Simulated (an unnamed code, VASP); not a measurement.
Two plane-wave programs on PbS

The input POSCAR:

```
PbS
1.0
    2.1162913854     -6.0959695861      0.0000000000
    2.1162913854      6.0959695861      0.0000000000
    0.0000000000      0.0000000000      4.3540840431
Pb S
2 2
Direct
    0.8694370000      0.1305630000      0.7500000000
    0.1305630000      0.8694370000      0.2500000000
    0.6452030000      0.3547970000      0.7500000000
    0.3547970000      0.6452030000      0.2500000000
```

INCAR.step1

```
SYSTEM = PbS
ALGO = Normal
EDIFF = 1E-4
ENCUT = 520
GGA = PE
ISMEAR = 0
LASPH = .TRUE.
LCHARG = .FALSE.
LREAL = .FALSE.
LWAVE = .TRUE.
NBANDS = 28
NELM = 60
PREC = Accurate
SIGMA = 0.01
```

The input INCAR.step2:

```
SYSTEM = PbS
ALGO = Normal
EDIFF = 1E-6
ENCUT = 520
ISIF = 2
ISMEAR = 0
ISTART = 1
LASPH = .TRUE.
LCHARG = .FALSE.
LMIXTAU = .TRUE.
LREAL = .FALSE.
LWAVE = .FALSE.
METAGGA = R2SCAN
NBANDS = 28
NELM = 60
PREC = Accurate
SIGMA = 0.01
```

File KPOINTS:

```
k-points
0
G
  6 6 6
  0 0 0
```

Input for the unnamed code:

```yaml
crystal:
  lattice:
    - [2.116291385399804, -6.095969586077998, 0.0]
    - [2.116291385399804, 6.095969586077998, 0.0]
    - [0.0, 0.0, 4.354084043081971]
  atoms:
    - { symbol: Pb, position: [0.869437, 0.130563, 0.75] }
    - { symbol: Pb, position: [0.130563, 0.869437, 0.25] }
    - { symbol: S, position: [0.645203, 0.354797, 0.75] }
    - { symbol: S, position: [0.354797, 0.645203, 0.25] }
basis:
  ecutwfc: 557.833418042754
kpoints:
  mp_grid:
    grid: [6, 6, 6]
hamiltonian:
  xc: r2scan
scf:
  occupations:
    method: fixed
output:
  stress: true
```

Alike in both runs: task single point; functional r2SCAN; k mesh 6 × 6 × 6; no spin polarisation.

|  | VASP | unnamed code |
| --- | --- | --- |
| version | VASP 6.6.1 | unnamed code |
| potentials or method | VASP PAW PBE potentials, release 64 (Pb_d, S), cutoff 520 eV | plane waves, PAW |
| occupations | gaussian, width 0.01 eV | fixed |
| valence electrons in the cell | 40 | 40 |

```csv
,VASP,unnamed code,unnamed code less VASP
pressure (GPa),-2.7,-2.7,0.00
```

VASP's potentials were made for PBE, not for r2SCAN.

Neither program's run includes spin-orbit coupling.
